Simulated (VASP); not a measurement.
System: AlCl3, in a box.

```
Al Cl
1.0
    13.59215    0.00000    0.00000
     0.00000   14.09215    0.00000
     0.00000    0.00000   14.59215
Al Cl
1 3
Cartesian
  6.8363 7.1130 7.3063
  5.5795 6.0703 8.5950
  7.2862 6.3298 5.4323
  7.6432 8.9390 7.8913
```

Base run:

- Program: VASP 6.6.1
- Functional: PBE
- Dispersion: D3(BJ)
- Potentials or basis: VASP PAW PBE potentials, release 64 (Al, Cl)
- Cutoff: 400 eV
- k mesh: 1 × 1 × 1
- Occupations: gaussian, width 0.005 eV
- Spin: no spin polarisation

Its results: gap between the frontier levels 5.63 eV; largest force 0.031 eV/Å.

Task: After a change of settings the same cell gave: gap between the frontier levels 7.08 eV; largest force 0.311 eV/Å. Which change was it?
A. dispersion from D3(BJ) to none
B. functional from PBE to HSE06; further incar settings from ALGO = Normal; EDIFF = 1e-06; NBANDS = 20; NELMDL = -8 to ALGO = Normal; EDIFF = 1e-06; NBANDS = 20
C. dispersion from D3(BJ) to D4
D. functional from PBE to revPBE

Result: B.

Caveats: the PAW data sets were made with another functional, which shifts forces and pressure a little (at least some runs).

Time and hardware: 7 timed runs behind this (inputs of 4 atoms) took 2 to 9.5 min of wall time each (median 2.3 min), on one MPI rank of Intel Xeon Platinum 8375C (Ice Lake). Among them: PBE+D3(BJ) single point, 2 min; HSE06+D3(BJ) single point, 9.5 min. This isn't a like-for-like benchmark. The hosts were shared, so the times are rough.
